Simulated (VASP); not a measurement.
Runs of VASP 6.6.1 on GaN. The structure is that of space group F-43m (No. 216), or close to it. The cells are those of the table. 

```tsv
task	cell	gap on the mesh (eV)	pressure (GPa)
single point	a = 3.092 Å, angles 60.0°, 2 atoms	2.72	21.5
single point	a = 3.180 Å, angles 60.0°, 2 atoms	2.16	1.2
relaxation of cell and atoms	relaxed to 20 GPa from a = 3.187 Å, angles 60.0°, 2 atoms	(b)	19.9
single point	a = 3.132 Å, angles 60.0°, 2 atoms	2.47	(a)
single point	a = 3.155 Å, angles 60.0°, 2 atoms	2.32	6.4
relaxation of cell and atoms	relaxed from a = 3.187 Å, angles 60.0°, 2 atoms	2.12	-0.1
```

Alike in all rows: level r2SCAN; potentials or basis VASP PAW PBE potentials, release 64 (Ga_d, N); no spin polarisation; k mesh 7 × 7 × 7; cutoff (eV) 660; smearing gaussian 0.01 eV.

Task: Fill in the values left out.

Result: (a) 11.4; (b) 2.69.

Caveats: the PAW data sets were made with another functional, which shifts forces and pressure a little; the cell stands under pressure (at least some runs); the cell is relaxed towards a set pressure, so the run minimises the enthalpy, not the energy (at least some runs); the relaxation stopped at its first step, so nothing moved (at least some runs).

A k mesh can miss the band edges, and the runs leave out spin-orbit coupling on Ga.

Wall-clock times with 2 atoms in the input: r2SCAN single point (4 runs), 34 to 77 s each; r2SCAN cell relaxation (2 runs), 69 s to 7 min each. They ran on one MPI rank of Intel Xeon (Emerald Rapids) or Intel Xeon 8481C. Launch command: `mpirun -np 1 vasp_std > vasp.out`. The times give a sense of scale, and aren't a controlled comparison. The hosts were shared, so the times are rough.
